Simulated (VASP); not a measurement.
**MgSe (e600): single point with PBEsol**

MgSe (e600):

```
CELL_PARAMETERS angstrom
0.00000 2.93885 3.01004
2.93885 0.00000 3.01004
2.93885 2.93885 0.00000
ATOMIC_POSITIONS crystal
Mg 0.00000 0.00000 0.00000
Se 0.25000 0.25000 0.25000
```

```yaml
Program: VASP 6.6.1
Task: single point
Functional: PBEsol
Potentials_or_basis: VASP PAW PBE potentials, release 64 (Mg, Se)
Cutoff: 600 eV
k_mesh: 6 × 6 × 6
Occupations: gaussian, width 0.01 eV
Spin: no spin polarisation
```

```
Pressure               : 0.3 GPa
Band gap on the k mesh : 2.52 eV, direct
```

Stress tensor (GPa, compression positive):
```
0.44 0.00 0.00
0.00 0.44 0.00
0.00 0.00 0.01
```

Levels at points of the mesh, in eV from the valence-band top:
```tsv
k point	band 1	band 2	band 3	band 4	band 5	band 6	band 7	band 8
(0.00, 0.00, 0.00)	-11.68	-0.07	0.00	0.00	2.52	7.05	7.07	7.07
(0.50, 0.00, 0.00)	-11.11	-3.31	-0.46	-0.33	4.13	6.75	6.96	8.03
(0.50, 0.50, 0.00)	-10.94	-3.09	-1.08	-1.08	3.29	4.92	10.50	11.28
(0.50, 0.00, 0.50)	-10.91	-2.98	-1.20	-1.19	3.24	4.74	10.74	10.96
```

It took 23 s on 1 thread of Intel(R) Xeon(R) Platinum 8488C (Sapphire Rapids), with other jobs on the host, peak memory 0.21 GiB.

Caveat: the PAW data sets were made with another functional, which shifts forces and pressure a little. Expect the measured gap to be larger: semilocal functionals such as PBEsol lack the derivative discontinuity.
